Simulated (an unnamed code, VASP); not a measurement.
One calculation of Hf4Br, two programs

The input INCAR:

```
SYSTEM = Hf4Br
PREC     = Accurate       ! precision mode
ENCUT    = 600            ! plane-wave cutoff, eV
EDIFF    = 1E-6           ! SCF threshold, eV
ISMEAR   = 0              ! smearing method
SIGMA    = 0.1            ! smearing width, eV
LREAL    = .False.        ! projectors in reciprocal space
LASPH    = .True.         ! aspherical terms in the spheres
NELM     = 60             ! most SCF steps
ALGO     = Normal         ! electronic algorithm
ISIF     = 3              ! what is computed and relaxed
LWAVE    = .False.        ! write WAVECAR
LCHARG   = .False.        ! write CHGCAR
GGA      = PE             ! functional
IBRION   = 2              ! ionic algorithm
NSW      = 90             ! ionic steps
EDIFFG   = -0.04          ! ionic threshold
```

File KPOINTS:

```
Automatic mesh
0
Gamma
  6 6 6
  0 0 0
```

Contents of POSCAR:

```
Hf4Br
1.0
    2.9867157020      1.7243811146      4.7739812797
   -2.9867157020      1.7243811146      4.7739812797
    0.0000000000     -3.4487622291      4.7739812797
Hf Br
4 1
Direct
    0.5000000000      0.5000000000      0.5000000000
    0.5000000000      0.5000000000      0.0000000000
    0.0000000000      0.5000000000      0.5000000000
    0.5000000000      0.0000000000      0.5000000000
    0.0000000000      0.0000000000      0.0000000000
```

Input for the unnamed code:

```yaml
crystal:
  lattice:
    - [2.986715702, 1.7243811146, 4.7739812797]
    - [-2.986715702, 1.7243811146, 4.7739812797]
    - [0.0, -3.4487622291, 4.7739812797]
  atoms:
    - { symbol: Hf, position: [0.5, 0.5, 0.5] }
    - { symbol: Hf, position: [0.5, 0.5, 0.0] }
    - { symbol: Hf, position: [0.0, 0.5, 0.5] }
    - { symbol: Hf, position: [0.5, 0.0, 0.5] }
    - { symbol: Br, position: [0.0, 0.0, 0.0] }
basis:
  ecutwfc: 420
kpoints:
  mp_grid: { grid: [6, 6, 6] }
hamiltonian:
  xc: pbe
scf:
  occupations: { method: gaussian, width: 0.1 }
  lower_state_search: "off"
output:
  forces: true
  stress: true
  eigenvalues: true
relax:
  adjacent_minimum: "off"
  f_tol: 0.04
  max_steps: 70
  cell: { stress_tol: 0.4 }
```

Alike in both runs: task relaxation of cell and atoms; functional PBE; k mesh 6 × 6 × 6; occupations gaussian, width 0.1 eV; no spin polarisation.

|  | VASP | unnamed code |
| --- | --- | --- |
| version | VASP 6.6.1 | unnamed code |
| potentials or method | VASP PAW PBE potentials, release 64 (Hf_pv, Br) | scalar-relativistic, plane waves, PAW |
| plane-wave cutoff (eV) | 600 | 420 |
| valence electrons in the cell | 47 | 111 |

VASP gave:

```
gap on the k mesh at the Fermi level, each at its own relaxed structure (eV)  : none
relaxed volume (Å³/atom)                                                      : 29.50
relaxed length of the cell vector where the two differ most in proportion (Å) : 5.889
```

Question: What did the unnamed code give for the same quantities?

Answer: gap on the k mesh at the Fermi level, each at its own relaxed structure (eV): none; relaxed volume (Å³/atom): 29.86; relaxed length of the cell vector where the two differ most in proportion (Å): 5.913.

A gap of «none» marks a metal or a gap that the smearing closes. VASP's potentials hold 47 valence electrons a cell and the unnamed code's 111, so a difference there can come from the potentials and not from the codes.

Spin-orbit coupling is off throughout. Noted on VASP's run: the relaxation stopped at its first step, so nothing moved.

Run times:

|  | unnamed code | VASP |
| --- | --- | --- |
| wall time | 87 s | not given |
| run on | 1 thread | 1 core |
| processor | Intel Xeon at 2.5 GHz (Skylake/Cascade Lake) | Intel Xeon 8259CL |
| launch command | `dft run input.yaml --threads 1 --pin off --max-ram 2560MiB --backend cpu --events-out ev --progress --plain --runs-dir out` | `mpirun -np 1 vasp_std > vasp.out` |

Each time is that of a single run on a host shared with other jobs, which can slow it. The unnamed code's time covers its whole relaxation, of 3 steps. The unnamed code was a development build.
